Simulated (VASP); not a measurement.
Write the native input for VASP 6.6.1 that does the following.

```
Task                   : single point
Functional             : PBE
Potentials or basis    : VASP PAW PBE potentials, release 64 (Li_sv, Rh_pv)
Cutoff                 : 520 eV
k mesh                 : 10 × 10 × 10
Occupations            : gaussian, width 0.1 eV
Spin                   : no spin polarisation
Dipole correction      : no
Further INCAR settings : ALGO = Fast; EDIFF = 1e-06; NBANDS = 30
```

The structure of Li2Rh lies in POSCAR:

```
Li2Rh
1.0
    0.0000000000      3.7847619620      4.3859037485
    2.3611306723      0.0000000000      4.3859037485
    2.3611306723      3.7847619620      0.0000000000
Li Rh
4 2
Direct
    0.0828379469      0.4171620531      0.0828379469
    0.4171620531      0.0828379469      0.4171620531
    0.1671620531      0.8328379469      0.1671620531
    0.8328379469      0.1671620531      0.8328379469
    0.7500000000      0.7500000000      0.7500000000
    0.5000000000      0.5000000000      0.5000000000
```

The input as run:

INCAR

```
SYSTEM = Li2Rh
  PREC = Accurate
  ENCUT = 520
  EDIFF = 1E-6
  ISMEAR = 0
  SIGMA = 0.1
  LREAL = .False.
  LASPH = .True.
  NELM = 80
  ALGO = Fast
  ISIF = 2
  LWAVE = .False.
  LCHARG = .False.
  GGA = PE
  NBANDS = 30
```

KPOINTS

```
regular mesh
0
Gamma
  10 10 10
  0 0 0
```

Potentials or basis: VASP PAW PBE potentials, release 64 (Li_sv, Rh_pv).

Command:

```sh
$ cat potpaw_PBE.64/Li_sv/POTCAR potpaw_PBE.64/Rh_pv/POTCAR > POTCAR
$ mpirun -np 1 vasp_std > vasp.out
```

It gave:

```json
{
  "Band gap on the k mesh": "zero (bands 21 and 22 overlap by 0.54 eV)"
}
```

Run time: 11 min on 1 thread of AMD EPYC 9R45 96-Core Processor (Zen 5) (shared host), peak memory 0.43 GiB.
